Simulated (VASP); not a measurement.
# C (Fd-3m) in VASP: notebook

The runs below take C through single point, relaxation of cell and atoms, with r2SCAN+rVV10.

Program: VASP 6.6.1. These are calculated values, not measurements. Logs are shortened: lines on timing, memory, paths and dates and some standing lists are left out, and cuts for length are marked.

### 1 The cell of the first run

The structure is cubic, space group Fd-3m (No. 227). The conventional cell has a = 3.558 Å, b = 3.558 Å, c = 3.558 Å, α = 90.00°, β = 90.00°, γ = 90.00°. C (site symmetry -43m) has 4 C at 1.54 Å within 2.1 Å.

### 2 Single point, r2SCAN+rVV10

POSCAR

```
C
1.0
    0.0000000000      1.7789244163      1.7789244163
    1.7789244163      0.0000000000      1.7789244163
    1.7789244163      1.7789244163      0.0000000000
C
2
Direct
    0.0000000000      0.0000000000      0.0000000000
    0.2500000000      0.2500000000      0.2500000000
```

INCAR.step1

```
SYSTEM = C
PREC     = Accurate       ! precision mode
ENCUT    = 660            ! plane-wave cutoff, eV
ISMEAR   = 0              ! smearing method
SIGMA    = 0.02           ! smearing width, eV
LREAL    = .FALSE.        ! projectors in reciprocal space
LASPH    = .TRUE.         ! aspherical terms in the spheres
NELM     = 120            ! most SCF steps
NBANDS   = 11             ! bands
GGA      = PE             ! functional
ALGO     = Normal         ! electronic algorithm
EDIFF    = 1E-5           ! SCF threshold, eV
LWAVE    = .TRUE.         ! write WAVECAR
LCHARG   = .FALSE.        ! write CHGCAR
GGA_COMPAT= .FALSE.
```

INCAR.step2

```
SYSTEM = C
PREC     = Accurate       ! precision mode
ENCUT    = 660            ! plane-wave cutoff, eV
EDIFF    = 1E-6           ! SCF threshold, eV
ISMEAR   = 0              ! smearing method
SIGMA    = 0.02           ! smearing width, eV
LREAL    = .FALSE.        ! projectors in reciprocal space
LASPH    = .TRUE.         ! aspherical terms in the spheres
NELM     = 120            ! most SCF steps
ALGO     = Normal         ! electronic algorithm
ISIF     = 2              ! what is computed and relaxed
LWAVE    = .FALSE.        ! write WAVECAR
LCHARG   = .FALSE.        ! write CHGCAR
METAGGA  = R2SCAN         ! meta-GGA
LMIXTAU  = .TRUE.       
LUSE_VDW = .TRUE.       
IVDW_NL  = 2            
BPARAM   = 11.95        
CPARAM   = 0.0093       
NBANDS   = 11             ! bands
ISTART   = 1            
GGA_COMPAT= .FALSE.
```

KPOINTS

```
regular mesh
0
G
  12 12 12
  0 0 0
```

Potentials or basis: VASP PAW PBE potentials, release 64 (C).

On the command line:

```sh
> cat potpaw_PBE.64/C/POTCAR > POTCAR
> cp INCAR.step1 INCAR
> mpirun -np 1 vasp_std > vasp.out
> cp INCAR.step2 INCAR
> mpirun -np 1 vasp_std > vasp.out
```

OUTCAR:

```text
SYSTEM = C
   PREC = Accurate
   ENCUT = 660
   EDIFF = 1E-6
   ISMEAR = 0
   LREAL = .FALSE.
   LASPH = .TRUE.
   NELM = 120
   ISIF = 2
   METAGGA = R2SCAN
   IVDW_NL = 2
   BPARAM = 11.95
   ISTART = 1

 ion  position               nearest neighbor table
   1  0.000  0.000  0.000-   2 1.54   2 1.54   2 1.54   2 1.54
   2  0.250  0.250  0.250-   1 1.54   1 1.54   1 1.54   1 1.54

  LATTYP: Found a face centered cubic cell.
 ALAT       =     3.5578488326

  Lattice vectors:

 A1 = (   0.0000000000,   1.7789244163,   1.7789244163)
 A2 = (   1.7789244163,   0.0000000000,   1.7789244163)
 A3 = (   1.7789244163,   1.7789244163,   0.0000000000)

Analysis of symmetry for initial positions (statically):
=====================================================================
 Subroutine PRICEL returns:
 Original cell was already a primitive cell.

 Routine SETGRP: Setting up the symmetry group for a
 face centered cubic supercell.

 Subroutine GETGRP returns: Found 48 space group operations
 (whereof 24 operations were pure point group operations)
 out of a pool of 48 trial point group operations.

The static configuration has the point symmetry T_d .
 The point group associated with its full space group is O_h .

Analysis of symmetry for dynamics (positions and initial velocities):
=====================================================================
 Subroutine PRICEL returns:
 Original cell was already a primitive cell.

 Routine SETGRP: Setting up the symmetry group for a
 face centered cubic supercell.

 Subroutine GETGRP returns: Found 48 space group operations
 (whereof 24 operations were pure point group operations)
 out of a pool of 48 trial point group operations.

The dynamic configuration has the point symmetry T_d .
 The point group associated with its full space group is O_h .

 Subroutine INISYM returns: Found 48 space group operations
 (whereof 24 operations are pure point group operations),
 and found     1 'primitive' translations

----------------------------------------------------------------------------------------

                                     Primitive cell

  volume of cell :      11.2591

  direct lattice vectors                    reciprocal lattice vectors
     0.000000000  1.778924416  1.778924416    -0.281068715  0.281068715  0.281068715
     1.778924416  0.000000000  1.778924416     0.281068715 -0.281068715  0.281068715
     1.778924416  1.778924416  0.000000000     0.281068715  0.281068715 -0.281068715

  length of vectors
     2.515779036  2.515779036  2.515779036     0.486825295  0.486825295  0.486825295

  position of ions in fractional coordinates (direct lattice)
     0.000000000  0.000000000  0.000000000
     0.250000000  0.250000000  0.250000000

  ion indices of the primitive-cell ions
   primitive index   ion index
                 1           1
                 2           2

----------------------------------------------------------------------------------------

 KPOINTS: regular mesh

Automatic generation of k-mesh.
 Grid dimensions read from file:
 generate k-points for:   12   12   12

 Generating k-lattice:

  Cartesian coordinates                     Fractional coordinates (reciprocal lattice)
    -0.023422393  0.023422393  0.023422393     0.083333333  0.000000000  0.000000000
     0.023422393 -0.023422393  0.023422393     0.000000000  0.083333333  0.000000000
     0.023422393  0.023422393 -0.023422393     0.000000000  0.000000000  0.083333333

  Length of vectors
     0.040568775  0.040568775  0.040568775

  Shift w.r.t. Gamma in fractional coordinates (k-lattice)
     0.000000000  0.000000000  0.000000000

 Subroutine IBZKPT returns following result:
 ===========================================

 Found     72 irreducible k-points:

 Following reciprocal coordinates:
            Coordinates               Weight
  0.000000  0.000000  0.000000      1.000000
  0.083333  0.000000  0.000000      8.000000
  0.166667  0.000000  0.000000      8.000000
  0.250000  0.000000  0.000000      8.000000
  0.333333  0.000000  0.000000      8.000000
  0.416667  0.000000  0.000000      8.000000
[... 16 lines left out ...]
  0.500000  0.166667  0.000000     24.000000
 -0.416667  0.166667  0.000000     24.000000
 [... further k-points ...]
   k-points           NKPTS =     72   k-points in BZ     NKDIM =     72   number of bands    NBANDS=     11
   number of dos      NEDOS =    301   number of ions     NIONS =      2
   total plane-waves  NPLWV =  13824
   dimension x,y,z NGX =    24 NGY =   24 NGZ =   24
   dimension x,y,z NGXF=    48 NGYF=   48 NGZF=   48
   ions per type =               2
   NGX,Y,Z   is equivalent  to a cutoff of  15.86, 15.86, 15.86 a.u.
   NGXF,Y,Z  is equivalent  to a cutoff of  31.72, 31.72, 31.72 a.u.
 SYSTEM =  C
   PREC   = accura    normal or accurate (medium, high low for compatibility)
   ISTART =      1    job   : 0-new  1-cont  2-samecut
   ICHARG =      0    charge: 1-file 2-atom 10-const
   ISPIN  =      1    spin polarized calculation?
   LNONCOLLINEAR =      F non collinear calculations
   LSORBIT =      F    spin-orbit coupling
   LASPH  =      T    aspherical Exc in radial PAW
   ENCUT  =  660.0 eV  48.51 Ry    6.96 a.u.   5.27  5.27  5.27*2*pi/ulx,y,z
   NELM   =    120;   NELMIN=  2; NELMDL=  0     # of ELM steps
   EDIFF  = 0.1E-05   stopping-criterion for ELM
   LREAL  =      F    real-space projection
   EDIFFG = 0.1E-04   stopping-criterion for IOM
   NSW    =      0    number of steps for IOM
   IBRION =     -1    ionic relax: 0-MD 1-quasi-New 2-CG
   NFREE  =      0    steps in history (QN), initial steepest desc. (CG)
   ISIF   =      2    stress and relaxation
   ISYM   =      2    0-nonsym 1-usesym 2-fastsym
   POTIM  = 0.5000    time-step for ionic-motion
   TEBEG  =    0.0;   TEEND  =   0.0 temperature during run
   PSTRESS=    0.0 pullay stress
   NELECT =       8.0000    total number of electrons
   NUPDOWN=      -1.0000    fix difference up-down
   EMIN   =  10.00;   EMAX   =-10.00  energy-range for DOS
   EFERMI =   0.00;   METHOD = LEGACY
   ISMEAR =     0;   SIGMA  =   0.02  broadening in eV -4-tet -1-fermi 0-gaus
   EFERMI_NEDOS =   21; number of points for ismear=-14 and -15
   IALGO  =     38    algorithm
   IMIX   =      4    mixing-type and parameters
     AMIX     =   0.40;   BMIX     =  1.00
     AMIX_MAG =   1.60;   BMIX_MAG =  1.00
  volume/ion in A,a.u.               =       5.63        37.99
  Fermi-wavevector in a.u.,A,eV,Ry     =   1.460845  2.760596 29.035741  2.134067
  Thomas-Fermi vector in A             =   2.577246
   LORBIT       =      0    0 simple, 1 ext, 2 COOP (PROOUT), +10 PAW based schemes
   METAGGA = R2SCAN    functional components
   LHFCALC =     F    Hartree Fock is set to
   AEXX    =    0.0000 exact exchange contribution
   IVDW_NL    =     2    kernel type
   BPARAM     =11.9500
   IVDW    =     0    specifies the selected vdW correction
   LEPSILON=     F    determine dielectric tensor
   LRPA    =     F    only Hartree local field effects (RPA)
 non-spin polarized calculation
 Gauss-broadening in eV      SIGMA  =   0.02
  energy-cutoff  :      660.00
  volume of cell :       11.26
 maximum number of plane-waves:       448
 NGX is ok and might be reduce to    24

 number of electron       8.0000000 magnetization

 Free energy of the ion-electron system (eV)
  ---------------------------------------------------
  ext. energy  EPLUGINS =         0.00000000
  ---------------------------------------------------
  free energy    TOTEN  =       -19.59290028 eV

  energy without entropy =      -19.59290028  energy(sigma->0) =      -19.59290028

 E-fermi :   9.9670     XC(G=0): -14.3300

 val. band max:        9.8252286402   @ k =   0.0000   0.0000   0.0000
 cond. band min:      14.1591819768   @ k =   0.3333   0.3333   0.0000
 fundamental gap:      4.3339533366
 Fermi energy:         9.9670330890

 k-point     1 :       0.0000    0.0000    0.0000
  band No.  band energies     occupation
      1     -12.9888      2.00000
      2       9.8252      2.00000
      3       9.8252      2.00000
      4       9.8252      2.00000
      5      15.6750      0.00000
      6      15.6750      0.00000
      7      15.6750      0.00000
      8      23.8138      0.00000
      9      30.2437      0.00000
     10      37.2849      0.00000
     11      37.2849      0.00000

 k-point     2 :       0.0833    0.0000    0.0000
  band No.  band energies     occupation
      1     -12.7871      2.00000
      2       8.4988      2.00000
      3       9.4769      2.00000
      4       9.4769      2.00000
      5      16.1315      0.00000
      6      16.1315      0.00000
      7      16.4516      0.00000
      8      24.0112      0.00000
      9      30.5905      0.00000
     10      35.2039      0.00000
     11      35.2039      0.00000

 k-point     3 :       0.1667    0.0000    0.0000
  band No.  band energies     occupation
      1     -12.1838      2.00000
      2       5.7890      2.00000
      3       8.7242      2.00000
      4       8.7242      2.00000
      5      17.1190      0.00000
      6      17.1190      0.00000
      7      17.6049      0.00000
      8      24.5778      0.00000
      9      31.3145      0.00000
     10      33.5525      0.00000
     11      33.5525      0.00000
[... 267 lines left out ...]
 k-point    23 :       0.5000    0.1667    0.0000
  band No.  band energies     occupation
      1      -6.9753      2.00000
      2      -2.9372      2.00000
      3       4.4832      2.00000
      4       5.5856      2.00000
      5      17.2750      0.00000
      6      21.1597      0.00000
      7      21.6533      0.00000
      8      24.9992      0.00000
      9      31.1890      0.00000
     10      35.1257      0.00000
     11      37.7489      0.00000

 k-point    24 :      -0.4167    0.1667    0.0000
  band No.  band energies     occupation
      1      -6.5429      2.00000
      2      -3.4612      2.00000
      3       3.9688      2.00000
      4       5.9878      2.00000
      5      17.7388      0.00000
      6      20.6295      0.00000
      7      21.6278      0.00000
      8      26.2821      0.00000
      9      30.4232      0.00000
     10      35.1486      0.00000
     11      35.9295      0.00000

 [... further k-points ...]

------------------------ aborting loop because EDIFF is reached ----------------------------------------

  FORCE on cell =-STRESS in cart. coord.  units (eV):
  Direction    XX          YY          ZZ          XY          YZ          ZX
  --------------------------------------------------------------------------------------
  -------------------------------------------------------------------------------------
  Total        0.0118078      0.0118078      0.0118078      0.0000000      0.0000000      0.0000000
  in kB        1.6802641      1.6802641      1.6802641      0.0000000      0.0000000      0.0000000
  external PRESSURE =       1.6802641 kB  Pullay stress =       0.0000000 kB

 VOLUME and BASIS-vectors are now :
 -----------------------------------------------------------------------------
  energy-cutoff  :      660.00
  volume of cell :       11.26
      direct lattice vectors                 reciprocal lattice vectors
     0.000000000  1.778924416  1.778924416    -0.281068715  0.281068715  0.281068715
     1.778924416  0.000000000  1.778924416     0.281068715 -0.281068715  0.281068715
     1.778924416  1.778924416  0.000000000     0.281068715  0.281068715 -0.281068715

 POSITION                                       TOTAL-FORCE (eV/Angst)
 -----------------------------------------------------------------------------------
      0.00000      0.00000      0.00000         0.000000     -0.000000      0.000000
      0.88946      0.88946      0.88946        -0.000000      0.000000     -0.000000
 -----------------------------------------------------------------------------------
    total drift:                               -0.000000     -0.000000      0.000000

  FREE ENERGIE OF THE ION-ELECTRON SYSTEM (eV)
  ---------------------------------------------------
  free  energy   TOTEN  =       -19.5929002752 eV

  energy  without entropy=      -19.5929002752  energy(sigma->0) =      -19.59290028
```

Run time: 59 s. Hardware: 1 thread of Intel Xeon 8481C, shared host; peak memory 0.21 GiB.

Results:

```
Free energy            : -19.5929 eV
Pressure               : 0.2 GPa
Band gap on the k mesh : 4.33 eV (least direct gap 5.85 eV)
```

Caveat: the PAW data sets were made with another functional, which shifts forces and pressure a little. A k mesh can miss the band edges.

### 3 Single point, r2SCAN+rVV10

POSCAR is that of step 2.

INCAR.step1

```
ALGO     = Normal         # electronic algorithm
EDIFF    = 1E-5           # SCF threshold, eV
ENCUT    = 660            # plane-wave cutoff, eV
GGA      = PE             # functional
GGA_COMPAT= F            
ISMEAR   = 0              # smearing method
LASPH    = T              # aspherical terms in the spheres
LCHARG   = F              # write CHGCAR
LREAL    = F              # projectors in reciprocal space
LWAVE    = T              # write WAVECAR
NBANDS   = 11             # bands
NELM     = 120            # most SCF steps
PREC     = Accurate       # precision mode
SIGMA    = 0.02           # smearing width, eV
```

INCAR.step2

```
ALGO     = Normal         # electronic algorithm
BPARAM   = 11.95        
CPARAM   = 0.0093       
EDIFF    = 1E-6           # SCF threshold, eV
ENCUT    = 660            # plane-wave cutoff, eV
GGA_COMPAT= F            
ISIF     = 2              # what is computed and relaxed
ISMEAR   = 0              # smearing method
ISTART   = 1            
IVDW_NL  = 2            
LASPH    = T              # aspherical terms in the spheres
LCHARG   = F              # write CHGCAR
LMIXTAU  = T            
LREAL    = F              # projectors in reciprocal space
LUSE_VDW = T            
LWAVE    = F              # write WAVECAR
METAGGA  = R2SCAN         # meta-GGA
NBANDS   = 11             # bands
NELM     = 120            # most SCF steps
PREC     = Accurate       # precision mode
SIGMA    = 0.02           # smearing width, eV
```

KPOINTS

```
k-points
0
Gamma
  12 12 12
```

Potentials or basis: VASP PAW PBE potentials, release 64 (C).

On the command line:

```sh
> cat potpaw_PBE.64/C/POTCAR > POTCAR
> cp INCAR.step1 INCAR
> mpirun -np 1 vasp_std > vasp.out
> cp INCAR.step2 INCAR
> mpirun -np 1 vasp_std > vasp.out
```

Run time: 53 s. Hardware: 1 thread of Intel Xeon 8481C, shared host; peak memory 0.21 GiB.

The run converged. Its results:

| Property | Result |
| --- | --- |
| Free energy | -19.5929 eV |
| Pressure | 0.2 GPa |
| Band gap on the k mesh | 4.33 eV (least direct gap 5.85 eV) |

Levels at points of the mesh, in eV from the valence-band top:
| k point | band 1 | band 2 | band 3 | band 4 | band 5 | band 6 | band 7 | band 8 | band 9 |
| --- | --- | --- | --- | --- | --- | --- | --- | --- | --- |
| (0.00, 0.00, 0.00) | -22.81 | 0.00 | 0.00 | 0.00 | 5.85 | 5.85 | 5.85 | 13.99 | 20.42 |
| (0.50, 0.00, 0.00) | -16.82 | -14.15 | -3.00 | -3.00 | 8.90 | 8.90 | 9.22 | 16.73 | 23.26 |
| (0.50, 0.50, 0.00) | -13.65 | -13.65 | -6.71 | -6.71 | 4.98 | 4.98 | 17.99 | 17.99 | 24.73 |

Caveat: the PAW data sets were made with another functional, which shifts forces and pressure a little.

### 4 Relaxation of cell and atoms, r2SCAN+rVV10

POSCAR

```
C
1.0
    0.0000000000      1.7800000000      1.7800000000
    1.7800000000      0.0000000000      1.7800000000
    1.7800000000      1.7800000000      0.0000000000
C
2
Direct
    0.0000000000      0.0000000000      0.0000000000
    0.2500000000      0.2500000000      0.2500000000
```

INCAR.step1

```
ALGO = Normal
EDIFF = 1E-5
EDIFFG = -0.005
ENCUT = 660
GGA = PE
GGA_COMPAT = False
IBRION = 2
ISIF = 3
ISMEAR = 0
LASPH = True
LCHARG = False
LREAL = False
LWAVE = True
NELM = 120
NELMIN = 4
NSW = 100
PREC = Accurate
SIGMA = 0.02
```

INCAR.step2

```
ALGO = Normal
BPARAM = 11.95
CPARAM = 0.0093
EDIFF = 1E-7
EDIFFG = -0.002
ENCUT = 660
GGA_COMPAT = False
IBRION = 2
ISIF = 3
ISMEAR = 0
ISTART = 1
IVDW_NL = 2
LASPH = True
LCHARG = False
LMIXTAU = True
LREAL = False
LUSE_VDW = True
LWAVE = False
METAGGA = R2SCAN
NELM = 120
NELMIN = 4
NSW = 100
PREC = Accurate
SIGMA = 0.02
```

KPOINTS is that of step 3.

On the command line:

```sh
> cat potpaw_PBE.64/C/POTCAR > POTCAR
> cp INCAR.step1 INCAR
> mpirun -np 1 vasp_std > vasp.out
> cp INCAR.step2 INCAR
> mpirun -np 1 vasp_std > vasp.out
```

Run time: 4.3 min. Hardware: 1 thread of Intel Xeon 8481C, shared host; peak memory 0.21 GiB.

The run converged. Its results:

```yaml
Free_energy: -19.5930 eV
Relaxed_volume: 5.63 Å³/atom
Relaxed_cell: a = 2.516 Å, b = 2.516 Å, c = 2.516 Å, α = 60.00°, β = 60.00°, γ = 60.00°
Space_group_after_relaxing_to_0.1_Å: Fd-3m (No. 227)
Energy_gained_by_relaxing: 0.0 meV/atom
Ionic_steps: 3
Pressure_after_relaxing: 0.0 GPa
Band_gap_on_the_k_mesh: 4.33 eV (least direct gap 5.85 eV)
```

Final structure:
```
CELL_PARAMETERS angstrom
0.00000 1.77913 1.77913
1.77913 0.00000 1.77913
1.77913 1.77913 0.00000
ATOMIC_POSITIONS crystal
C 0.00000 0.00000 0.00000
C 0.25000 0.25000 0.25000
```

Levels at points of the mesh, in eV from the valence-band top:
```
           k point  band 1  band 2  band 3  band 4  band 5  band 6  band 7  band 8
(0.00, 0.00, 0.00)  -22.81    0.00    0.00    0.00    5.85    5.85    5.85   13.98
(0.50, 0.00, 0.00)  -16.81  -14.15   -3.00   -3.00    8.89    8.89    9.21   16.72
(0.50, 0.50, 0.00)  -13.65  -13.65   -6.71   -6.71    4.98    4.98   17.98   17.98
```

Caveat: the PAW data sets were made with another functional, which shifts forces and pressure a little. A k mesh can miss the band edges.
